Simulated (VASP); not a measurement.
# TiN (Fm-3m) in VASP: notebook

The runs below take TiN through single point, with LDA.

Program: VASP 6.6.1. These are calculated values, not measurements. Logs are shortened: lines on timing, memory, paths and dates and some standing lists are left out, and cuts for length are marked.

**1. The cell of the first run**

The structure is cubic, space group Fm-3m (No. 225). The conventional cell has a = 4.213 Å, b = 4.213 Å, c = 4.213 Å, α = 90.00°, β = 90.00°, γ = 90.00°. Ti (site symmetry m-3m) has 6 N at 2.11 Å within 2.8 Å. Within 2.8 Å of N (site symmetry m-3m) lie 6 Ti at 2.11 Å.

**2. Single point, LDA (9.35 Å³/atom)**

INCAR

```
  PREC = Accurate
  ENCUT = 600
  EDIFF = 1E-6
  ISMEAR = 0
  SIGMA = 0.1
  LREAL = False
  LASPH = True
  NELM = 120
  ALGO = Normal
  ISIF = 2
  LWAVE = False
  LCHARG = False
  GGA = CA
  NBANDS = 16
  GGA_COMPAT = False
```

KPOINTS

```
regular mesh
0
Gamma
  18 18 18
```

POSCAR

```
TiN
1.0
    0.0000000000      2.1065395247      2.1065395247
    2.1065395247      0.0000000000      2.1065395247
    2.1065395247      2.1065395247      0.0000000000
Ti N
1 1
Direct
    0.0000000000      0.0000000000      0.0000000000
    0.5000000000      0.5000000000      0.5000000000
```

Potentials or basis: VASP PAW LDA potentials, release 64 (Ti_sv, N).

Started as:

```bash
> cat potpaw_LDA.64/Ti_sv/POTCAR potpaw_LDA.64/N/POTCAR > POTCAR
> mpirun -np 1 vasp_std > vasp.out
```

OUTCAR:

```text
PREC = Accurate
   ENCUT = 600
   EDIFF = 1E-6
   ISMEAR = 0
   LREAL = False
   LASPH = True
   NELM = 120
   ISIF = 2
   GGA = CA

 ion  position               nearest neighbor table
   1  0.000  0.000  0.000-   2 2.11   2 2.11   2 2.11   2 2.11   2 2.11   2 2.11
   2  0.500  0.500  0.500-   1 2.11   1 2.11   1 2.11   1 2.11   1 2.11   1 2.11

  LATTYP: Found a face centered cubic cell.
 ALAT       =     4.2130790494

  Lattice vectors:

 A1 = (   0.0000000000,   2.1065395247,   2.1065395247)
 A2 = (   2.1065395247,   0.0000000000,   2.1065395247)
 A3 = (   2.1065395247,   2.1065395247,   0.0000000000)

Analysis of symmetry for initial positions (statically):
=====================================================================
 Subroutine PRICEL returns:
 Original cell was already a primitive cell.

 Routine SETGRP: Setting up the symmetry group for a
 face centered cubic supercell.

 Subroutine GETGRP returns: Found 48 space group operations
 (whereof 48 operations were pure point group operations)
 out of a pool of 48 trial point group operations.

The static configuration has the point symmetry O_h .

Analysis of symmetry for dynamics (positions and initial velocities):
=====================================================================
 Subroutine PRICEL returns:
 Original cell was already a primitive cell.

 Routine SETGRP: Setting up the symmetry group for a
 face centered cubic supercell.

 Subroutine GETGRP returns: Found 48 space group operations
 (whereof 48 operations were pure point group operations)
 out of a pool of 48 trial point group operations.

The dynamic configuration has the point symmetry O_h .

 Subroutine INISYM returns: Found 48 space group operations
 (whereof 48 operations are pure point group operations),
 and found     1 'primitive' translations

----------------------------------------------------------------------------------------

                                     Primitive cell

  volume of cell :      18.6956

  direct lattice vectors                    reciprocal lattice vectors
     0.000000000  2.106539525  2.106539525    -0.237356097  0.237356097  0.237356097
     2.106539525  0.000000000  2.106539525     0.237356097 -0.237356097  0.237356097
     2.106539525  2.106539525  0.000000000     0.237356097  0.237356097 -0.237356097

  length of vectors
     2.979096766  2.979096766  2.979096766     0.411112820  0.411112820  0.411112820

  position of ions in fractional coordinates (direct lattice)
     0.000000000  0.000000000  0.000000000
     0.500000000  0.500000000  0.500000000

  ion indices of the primitive-cell ions
   primitive index   ion index
                 1           1
                 2           2

----------------------------------------------------------------------------------------

 KPOINTS: regular mesh

Automatic generation of k-mesh.
 Grid dimensions read from file:
 generate k-points for:   18   18   18

 Generating k-lattice:

  Cartesian coordinates                     Fractional coordinates (reciprocal lattice)
    -0.013186450  0.013186450  0.013186450     0.055555556  0.000000000  0.000000000
     0.013186450 -0.013186450  0.013186450     0.000000000  0.055555556  0.000000000
     0.013186450  0.013186450 -0.013186450     0.000000000  0.000000000  0.055555556

  Length of vectors
     0.022839601  0.022839601  0.022839601

  Shift w.r.t. Gamma in fractional coordinates (k-lattice)
     0.000000000  0.000000000  0.000000000

 Subroutine IBZKPT returns following result:
 ===========================================

 Found    195 irreducible k-points:

 Following reciprocal coordinates:
            Coordinates               Weight
  0.000000  0.000000  0.000000      1.000000
  0.055556  0.000000  0.000000      8.000000
  0.111111  0.000000  0.000000      8.000000
  0.166667  0.000000  0.000000      8.000000
  0.222222  0.000000  0.000000      8.000000
  0.277778  0.000000  0.000000      8.000000
[... 16 lines left out ...]
 -0.277778  0.055556  0.000000     24.000000
 -0.222222  0.055556  0.000000     24.000000
 [... further k-points ...]
   k-points           NKPTS =    195   k-points in BZ     NKDIM =    195   number of bands    NBANDS=     16
   number of dos      NEDOS =    301   number of ions     NIONS =      2
   total plane-waves  NPLWV =  13824
   dimension x,y,z NGX =    24 NGY =   24 NGZ =   24
   dimension x,y,z NGXF=    48 NGYF=   48 NGZF=   48
   ions per type =               1   1
   NGX,Y,Z   is equivalent  to a cutoff of  13.39, 13.39, 13.39 a.u.
   NGXF,Y,Z  is equivalent  to a cutoff of  26.79, 26.79, 26.79 a.u.
 SYSTEM =  unknown system
   PREC   = accura    normal or accurate (medium, high low for compatibility)
   ISTART =      0    job   : 0-new  1-cont  2-samecut
   ICHARG =      2    charge: 1-file 2-atom 10-const
   ISPIN  =      1    spin polarized calculation?
   LNONCOLLINEAR =      F non collinear calculations
   LSORBIT =      F    spin-orbit coupling
   LASPH  =      T    aspherical Exc in radial PAW
   ENCUT  =  600.0 eV  44.10 Ry    6.64 a.u.   5.95  5.95  5.95*2*pi/ulx,y,z
   NELM   =    120;   NELMIN=  2; NELMDL= -5     # of ELM steps
   EDIFF  = 0.1E-05   stopping-criterion for ELM
   LREAL  =      F    real-space projection
   EDIFFG = 0.1E-04   stopping-criterion for IOM
   NSW    =      0    number of steps for IOM
   IBRION =     -1    ionic relax: 0-MD 1-quasi-New 2-CG
   NFREE  =      0    steps in history (QN), initial steepest desc. (CG)
   ISIF   =      2    stress and relaxation
   ISYM   =      2    0-nonsym 1-usesym 2-fastsym
   POTIM  = 0.5000    time-step for ionic-motion
   TEBEG  =    0.0;   TEEND  =   0.0 temperature during run
   PSTRESS=    0.0 pullay stress
   NELECT =      17.0000    total number of electrons
   NUPDOWN=      -1.0000    fix difference up-down
   EMIN   =  10.00;   EMAX   =-10.00  energy-range for DOS
   EFERMI =   0.00;   METHOD = LEGACY
   ISMEAR =     0;   SIGMA  =   0.10  broadening in eV -4-tet -1-fermi 0-gaus
   EFERMI_NEDOS =   21; number of points for ismear=-14 and -15
   IALGO  =     38    algorithm
   IMIX   =      4    mixing-type and parameters
     AMIX     =   0.40;   BMIX     =  1.00
     AMIX_MAG =   1.60;   BMIX_MAG =  1.00
  volume/ion in A,a.u.               =       9.35        63.08
  Fermi-wavevector in a.u.,A,eV,Ry     =   1.586030  2.997163 34.225355  2.515493
  Thomas-Fermi vector in A             =   2.685404
   LORBIT       =      0    0 simple, 1 ext, 2 COOP (PROOUT), +10 PAW based schemes
   GGA     = CA    functional components
   LHFCALC =     F    Hartree Fock is set to
   AEXX    =    0.0000 exact exchange contribution
   IVDW    =     0    specifies the selected vdW correction
   LEPSILON=     F    determine dielectric tensor
   LRPA    =     F    only Hartree local field effects (RPA)
 non-spin polarized calculation
 Gauss-broadening in eV      SIGMA  =   0.10
  energy-cutoff  :      600.00
  volume of cell :       18.70
 maximum number of plane-waves:       637
   NGX = 11   NGY = 11   NGZ = 11

 number of electron      16.9999999 magnetization

 Free energy of the ion-electron system (eV)
  ---------------------------------------------------
  ext. energy  EPLUGINS =         0.00000000
  ---------------------------------------------------
  free energy    TOTEN  =       -21.66214392 eV

  energy without entropy =      -21.65810988  energy(sigma->0) =      -21.66012690

 E-fermi :  11.4448     XC(G=0): -13.4836

 val. band max:       11.4102855288   @ k =   0.5000   0.2222   0.0000
 cond. band min:      11.4503905940   @ k =   0.1111   0.0556   0.0000
 fundamental gap:      0.0401050652
 Fermi energy:        11.4447644661

 k-point     1 :       0.0000    0.0000    0.0000
  band No.  band energies     occupation
      1     -45.6607      2.00000
      2     -22.0023      2.00000
      3     -22.0023      2.00000
      4     -22.0023      2.00000
      5      -5.5011      2.00000
      6       9.4298      2.00000
[... 8 lines left out ...]
     15      24.6957      0.00000
     16      31.5165      0.00000

 k-point     2 :       0.0556    0.0000    0.0000
  band No.  band energies     occupation
      1     -45.6573      2.00000
      2     -22.0252      2.00000
      3     -22.0041      2.00000
      4     -22.0041      2.00000
      5      -5.4373      2.00000
      6       9.0523      2.00000
[... 8 lines left out ...]
     15      24.7551      0.00000
     16      31.4147      0.00000

 k-point     3 :       0.1111    0.0000    0.0000
  band No.  band energies     occupation
      1     -45.6476      2.00000
      2     -22.0908      2.00000
      3     -22.0095      2.00000
      4     -22.0095      2.00000
      5      -5.2510      2.00000
      6       8.2563      2.00000
[... 8 lines left out ...]
     15      24.8594      0.00000
     16      31.1354      0.00000

 k-point     4 :       0.1667    0.0000    0.0000
  band No.  band energies     occupation
      1     -45.6327      2.00000
      2     -22.1900      2.00000
      3     -22.0178      2.00000
      4     -22.0178      2.00000
      5      -4.9565      2.00000
      6       7.3181      2.00000
[... 8 lines left out ...]
     15      24.8436      0.00000
     16      30.5573      0.00000
[... 324 lines left out ...]
 k-point    22 :      -0.3333    0.0556    0.0000
  band No.  band energies     occupation
      1     -45.5689      2.00000
      2     -22.5783      2.00000
      3     -22.0752      2.00000
      4     -22.0450      2.00000
      5      -3.5482      2.00000
      6       4.3425      2.00000
[... 8 lines left out ...]
     15      24.6651      0.00000
     16      27.0805      0.00000

 k-point    23 :      -0.2778    0.0556    0.0000
  band No.  band energies     occupation
      1     -45.5863      2.00000
      2     -22.4724      2.00000
      3     -22.0668      2.00000
      4     -22.0334      2.00000
      5      -3.9734      2.00000
      6       5.0938      2.00000
[... 8 lines left out ...]
     15      24.4873      0.00000
     16      27.8723      0.00000

 k-point    24 :      -0.2222    0.0556    0.0000
  band No.  band energies     occupation
      1     -45.6056      2.00000
      2     -22.3527      2.00000
      3     -22.0557      2.00000
      4     -22.0222      2.00000
      5      -4.4042      2.00000
      6       5.9479      2.00000
[... 8 lines left out ...]
     15      24.5922      0.00000
     16      28.7244      0.00000

 [... further k-points ...]

------------------------ aborting loop because EDIFF is reached ----------------------------------------

  FORCE on cell =-STRESS in cart. coord.  units (eV):
  Direction    XX          YY          ZZ          XY          YZ          ZX
  --------------------------------------------------------------------------------------
  -------------------------------------------------------------------------------------
  Total       -0.9308807     -0.9308807     -0.9308807      0.0000000     -0.0000000     -0.0000000
  in kB      -79.7748089    -79.7748089    -79.7748089      0.0000000     -0.0000000     -0.0000000
  external PRESSURE =     -79.7748089 kB  Pullay stress =       0.0000000 kB

 VOLUME and BASIS-vectors are now :
 -----------------------------------------------------------------------------
  energy-cutoff  :      600.00
  volume of cell :       18.70
      direct lattice vectors                 reciprocal lattice vectors
     0.000000000  2.106539525  2.106539525    -0.237356097  0.237356097  0.237356097
     2.106539525  0.000000000  2.106539525     0.237356097 -0.237356097  0.237356097
     2.106539525  2.106539525  0.000000000     0.237356097  0.237356097 -0.237356097

 POSITION                                       TOTAL-FORCE (eV/Angst)
 -----------------------------------------------------------------------------------
      0.00000      0.00000      0.00000        -0.000000     -0.000000      0.000000
      2.10654      2.10654      2.10654         0.000000      0.000000      0.000000
 -----------------------------------------------------------------------------------
    total drift:                                0.000000     -0.000000     -0.000000

  FREE ENERGIE OF THE ION-ELECTRON SYSTEM (eV)
  ---------------------------------------------------
  free  energy   TOTEN  =       -21.6621439210 eV

  energy  without entropy=      -21.6581098791  energy(sigma->0) =      -21.66012690
```

Wall time 40 s (1 thread of Intel Xeon 8481C, shared host); peak memory 0.18 GiB.

Results:

| Property | Result |
| --- | --- |
| Free energy | -21.6621 eV |
| Pressure | -8.0 GPa |
| Band gap on the k mesh | zero (an odd number of electrons rules out a gap without spin polarisation) |

Caveat: the cell stands under tension; an odd number of electrons without spin polarisation forces a metal; a magnetic or distorted state may lie lower.

[end of part 1 of 2]

The gap in the log of VASP goes by the Fermi energy; the results here count the filled bands.